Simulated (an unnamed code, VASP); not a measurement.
# LiTaO3 in VASP and in the unnamed code

```xyz
10
Lattice="2.5931 1.4971 4.6444 -2.5931 1.4971 4.6444 0.0000 -2.9942 4.6444" Properties=species:S:1:pos:R:3 pbc="T T T"
Li    0.0000    0.0000   10.0082
Li    0.0000    0.0000    3.0417
Ta    0.0000    0.0000    0.0030
Ta    0.0000    0.0000    6.9696
O     1.0179    1.3168    6.0065
O     1.5752   -0.1803    8.3287
O    -0.6314    1.4543    8.3287
O    -0.9438   -1.2740    8.3287
O     0.6314   -1.5399    6.0065
O    -1.6493    0.2231    6.0065
```

Alike in both runs: functional PBE; k mesh 6 × 6 × 6; occupations gaussian, width 0.1 eV; no spin polarisation.

The unnamed code relaxed the structure, and its values are those at the end. VASP's run is a single point on that final structure, the one shown.

|  | VASP | unnamed code |
| --- | --- | --- |
| version | VASP 6.6.1 | unnamed code |
| potentials or method | VASP PAW PBE potentials, release 64 (Li_sv, Ta_pv, O), cutoff 750 eV | scalar-relativistic, plane waves, PAW |
| valence electrons in the cell | 64 | 68 |

|  | VASP | unnamed code | unnamed code less VASP |
| --- | --- | --- | --- |
| gap on the k mesh at the Fermi level (eV) | 3.76 | 3.79 | +0.035 |
| least direct gap on the mesh (eV) | 3.77 | 3.81 | +0.035 |
| pressure (GPa) | 0.7 | 0.2 | -0.44 |
| rms of the force components (eV/Å) | 0.038 | 0.009 | -0.0281 |

The functional is the same, so the differences come from potentials, cutoffs and numerics. VASP's potentials hold 64 valence electrons a cell and the unnamed code's 68, so a difference there can come from the potentials and not from the codes. The unnamed code's warnings: structure snapped to symmetry.

Neither program's run includes spin-orbit coupling.

Time and hardware:

|  | VASP | unnamed code |
| --- | --- | --- |
| wall time | not given | 158 s |
| run on | 1 core | 1 thread |
| processor | Intel Xeon 6975P-C (Granite Rapids) | Intel Xeon at 2.5 GHz (Skylake/Cascade Lake) |
| launch command | `mpirun -np 1 vasp_std > vasp.out` | `dft run input.yaml --threads 1 --pin off --max-ram 2560MiB --backend cpu --events-out ev --progress --plain --runs-dir out` |

Each time is that of a single run on a host shared with other jobs, which can slow it. The unnamed code's time covers its whole relaxation, of 5 steps. The unnamed code was a development build.
